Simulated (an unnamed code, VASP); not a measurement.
## Ta4O in VASP and in the unnamed code

```
CELL_PARAMETERS angstrom
3.21094 0.00000 0.00000
0.00000 3.21094 0.00000
0.00000 0.00000 6.60779
ATOMIC_POSITIONS crystal
Ta 0.00000 0.00000 0.50000
Ta 0.50000 0.50000 0.78278
Ta 0.50000 0.50000 0.21722
Ta 0.00000 0.00000 0.00000
O 0.50000 0.50000 0.50000
```

Change from the starting cell: strain -0.1000 x Voigt [0, 0, 1, 0, 0, 0], atoms carried along.

Alike in both runs: task single point; functional PBEsol; k mesh 14 × 14 × 8; occupations gaussian, width 0.15 eV; no spin polarisation.

|  | VASP | unnamed code |
| --- | --- | --- |
| version | VASP 6.6.1 | unnamed code |
| potentials or method | VASP PAW PBE potentials, release 64 (Ta_pv, O) | scalar-relativistic, plane waves, PAW |
| plane-wave cutoff (eV) | 520 | 420 |
| valence electrons in the cell | 50 | 58 |

```csv
,VASP,unnamed code,unnamed code less VASP
gap on the k mesh at the Fermi level (eV),none,none,-
pressure (GPa),41.2,40.3,-0.90
"traceless stress, the component that is largest in VASP (GPa)",35.64,35.06,-0.582
rms of the force components (eV/Å),1.091,1.050,-0.0413
```

VASP's potentials were made for PBE, not for PBEsol. Atom by atom the forces differ by 0.041 eV/Å (rms over components). A gap of «none» marks a metal or a gap that the smearing closes. Both programs put the cell under a high pressure, so it lies far from rest at this level. VASP's potentials hold 50 valence electrons a cell and the unnamed code's 58, so a difference there can come from the potentials and not from the codes.

Neither program's run includes spin-orbit coupling.

Time and hardware:

- unnamed code: 14 s of wall time on 1 thread of an Intel Xeon 6975P-C (Granite Rapids), started by `dft run input.yaml --threads 1 --pin off --max-ram 2560MiB --backend cpu --events-out ev --progress --plain --runs-dir out`.

Each run was timed once on a host shared with other jobs, which can slow it. A run may also have computed things that aren't shown. The unnamed code was a development build.
